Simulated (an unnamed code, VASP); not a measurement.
SrLi2SnS4 in VASP and in the unnamed code

```
Li Sr Sn S
1.0
    -3.27944    3.27944    3.91864
     3.27944   -3.27944    3.91864
     3.27944    3.27944   -3.91864
Li Sr Sn S
2 1 1 4
Direct
  0.25000 0.75000 0.50000
  0.75000 0.25000 0.50000
  0.50000 0.50000 0.00000
  0.00000 0.00000 0.00000
  0.03660 0.03660 0.42027
  0.96340 0.38366 0.00000
  0.61634 0.61634 0.57973
  0.38366 0.96340 0.00000
```

Alike in both runs: functional r2SCAN; k mesh 6 × 6 × 6; occupations fermi-dirac, width 0.02 eV; no spin polarisation.

The unnamed code relaxed the structure, and its values are those at the end. VASP's run is a single point on that final structure, the one shown.

```csv
,VASP,unnamed code
version,VASP 6.6.1,unnamed code
potentials or method,"VASP PAW PBE potentials, release 64 (Li_sv, Sr_sv, Sn_d, S)",PAW plane waves
plane-wave cutoff (eV),520,500
valence electrons in the cell,54,54
```

VASP gave:

| Quantity | Value |
| --- | --- |
| gap on the k mesh at the Fermi level (eV) | 3.00 |
| rms of the force components (eV/Å) | 0.006 |

Q: Estimate the unnamed code's values.

A: gap on the k mesh at the Fermi level (eV): 2.99; rms of the force components (eV/Å): 0.000.

VASP's potentials were made for PBE, not for r2SCAN. The unnamed code's warnings: stress scf threshold loose.

Noted on VASP's run: the cutoff is under 1.25 times that of the potentials, so the pressure is a little rough.

Cost of the runs:

- unnamed code: 66 s of wall time on 2 threads of an Intel Xeon Platinum 8488C (Sapphire Rapids), started by `dft run input.yaml --threads 2 --pin off --max-ram 5632MiB --backend cpu --events-out ev --progress --plain --runs-dir out`.

Each time is that of a single run on a host shared with other jobs, which can slow it. The unnamed code's time covers its whole relaxation, of 4 steps. The unnamed code was a development build.
